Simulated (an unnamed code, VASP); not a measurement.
MoS2 in VASP and in the unnamed code

```
CELL_PARAMETERS angstrom
3.14139 0.00000 0.00000
-1.57069 2.72052 0.00000
0.25170 0.00000 12.58509
ATOMIC_POSITIONS crystal
Mo 0.66760 0.33520 0.25000
Mo 0.33240 0.66480 0.75000
S 0.67540 0.33150 0.62612
S 0.32460 0.66850 0.37388
S 0.65610 0.33150 0.87388
S 0.34390 0.66850 0.12612
```

Alike in both runs: task single point; functional PBEsol; k mesh 12 × 12 × 2; occupations gaussian, width 0.02 eV; no spin polarisation.

|  | VASP | unnamed code |
| --- | --- | --- |
| version | VASP 6.6.1 | unnamed code |
| potentials or method | VASP PAW PBE potentials, release 64 (Mo_sv, S) | scalar-relativistic, plane waves, PAW |
| plane-wave cutoff (eV) | 520 | 420 |
| valence electrons in the cell | 52 | 52 |

|  | VASP | unnamed code | unnamed code less VASP |
| --- | --- | --- | --- |
| gap on the k mesh at the Fermi level (eV) | 1.00 | 0.98 | -0.015 |
| least direct gap on the mesh (eV) | 1.75 | 1.74 | -0.005 |
| pressure (GPa) | 0.0 | 0.0 | +0.01 |
| traceless stress, the component that is largest in VASP (GPa) | -0.21 | -0.21 | 0.000 |

VASP's potentials were made for PBE, not for PBEsol. With one functional, cell and mesh, what is left measures potentials, basis and numerics.

Cost of the runs:

|  | VASP | unnamed code |
| --- | --- | --- |
| wall time | not given | 41 s |
| run on | 1 core | 1 thread |
| processor | Intel Xeon 8259CL | virtual AMD Turin (Zen 5) |
| launch command | `mpirun -np 1 vasp_std > vasp.out` | `dft run input.yaml --threads 1 --pin off --max-ram 2560MiB --backend cpu --events-out ev --progress --plain --runs-dir out` |

Each time is that of a single run on a shared host, so it is rough. A run may also have computed things that aren't shown. The unnamed code was a development build.
